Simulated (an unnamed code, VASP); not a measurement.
# HC12: VASP beside the unnamed code

```
CELL_PARAMETERS angstrom
4.88927 0.00000 0.00000
-2.44463 6.77393 0.00000
0.00000 0.00000 22.76841
ATOMIC_POSITIONS crystal
C 0.40208 0.30416 0.17568
C 0.40208 0.80416 0.17568
C 0.90208 0.30416 0.17568
C 0.90208 0.80416 0.17568
C 0.16304 0.32608 0.20598
C 0.16304 0.82608 0.20598
C 0.66304 0.32608 0.20598
C 0.66304 0.82608 0.20598
C 0.18464 0.36928 0.26663
C 0.18464 0.86928 0.26663
C 0.68464 0.36928 0.26663
C 0.68464 0.86928 0.26663
C 0.44616 0.39233 0.29605
C 0.44616 0.89233 0.29605
C 0.94616 0.39233 0.29605
C 0.94616 0.89233 0.29605
C 0.47156 0.44313 0.35911
C 0.47156 0.94313 0.35911
C 0.97156 0.44313 0.35911
C 0.97156 0.94313 0.35911
C 0.23270 0.46540 0.38511
C 0.23270 0.96540 0.38511
C 0.73270 0.46540 0.38511
C 0.73270 0.96540 0.38511
H 0.23270 0.90160 0.49931
H 0.23270 0.02921 0.49931
```

Alike in both runs: task single point; functional LDA; k mesh 6 × 4 × 1; occupations gaussian, width 0.05 eV; no spin polarisation.

|  | VASP | unnamed code |
| --- | --- | --- |
| version | VASP 6.6.1 | unnamed code |
| potentials or method | VASP PAW LDA potentials, release 64 (C, H), cutoff 520 eV | scalar-relativistic, plane waves, PAW |
| valence electrons in the cell | 98 | 98 |

```csv
,VASP,unnamed code,unnamed code less VASP
gap on the k mesh at the Fermi level (eV),none,none,-
rms of the force components (eV/Å),1.075,1.081,+0.0055
"work function, face that differs most (eV)",6.16,6.16,+0.003
```

LDA's correlation is that of Perdew and Zunger in VASP and of Perdew and Wang (1992) in the unnamed code. Atom by atom the forces differ by 0.022 eV/Å (rms over components). A gap of «none» marks a metal or a gap that the smearing closes.

Time and hardware:

- unnamed code: 80 s of wall time on 2 threads of an Arm Neoverse N1, started by `dft run input.yaml --threads 2 --pin off --max-ram 6144MiB --backend cpu --events-out ev --progress --plain --runs-dir out`.

Each time is that of a single run on a shared host, so it is rough. A run may also have computed things that aren't shown. The unnamed code was a development build. These times show the scale of the cost.
